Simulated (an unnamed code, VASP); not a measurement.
**CaVC4N4: VASP beside the unnamed code**

```xyz
10
Lattice="6.4554 0.0000 0.0000 0.0000 6.4554 0.0000 0.0000 0.0000 6.4554" Properties=species:S:1:pos:R:3 pbc="T T T"
Ca    3.2277    3.2277    3.2277
V     0.0000    0.0000    0.0000
C     1.1940    1.1940    1.1940
C     1.1940    5.2614    5.2614
C     5.2614    1.1940    5.2614
C     5.2614    5.2614    1.1940
N     1.8718    1.8718    1.8718
N     1.8718    4.5837    4.5837
N     4.5837    1.8718    4.5837
N     4.5837    4.5837    1.8718
```

Alike in both runs: functional PBE; k mesh 6 × 6 × 6; occupations gaussian, width 0.1 eV; collinear spin.

The unnamed code relaxed the structure, and its values are those at the end. VASP's run is a single point on that final structure, the one shown.

|  | VASP | unnamed code |
| --- | --- | --- |
| version | VASP 6.6.1 | unnamed code |
| potentials or method | VASP PAW PBE potentials, release 64 (Ca_sv, V_sv, C, N) | scalar-relativistic, plane waves, PAW |
| plane-wave cutoff (eV) | 520 | 420 |
| valence electrons in the cell | 59 | 59 |

```csv
,VASP,unnamed code,unnamed code less VASP
gap on the k mesh at the Fermi level (eV),none,none,-
pressure (GPa),-0.4,0.0,+0.35
rms of the force components (eV/Å),0.418,0.003,-0.4152
net moment per atom (μB),0.10,0.30,+0.200
size of the moment on the site where the two differ most (μB),0.86,1.74,+0.879
```

The net moments are unlike, so the other rows may belong to different states. Site moments also hang on the region over which each program counts them. A gap of «none» marks a metal or a gap that the smearing closes.

Noted on VASP's run: the standard files for N, O and F lose accuracy on very short bonds.

Time and hardware:

|  | VASP | unnamed code |
| --- | --- | --- |
| wall time | not given | 6.2 min |
| run on | 1 core | 1 thread |
| processor | virtual AMD Turin | Intel Xeon Platinum 8259CL (Skylake/Cascade Lake) |
| launch command | `mpirun -np 1 vasp_std > vasp.out` | `dft run input.yaml --threads 1 --pin off --max-ram 2560MiB --backend cpu --events-out ev --progress --plain --runs-dir out` |

Each time is that of a single run on a host shared with other jobs, which can slow it. The unnamed code's time covers its whole relaxation, of 6 steps. The unnamed code was a development build. These times show the scale of the cost.
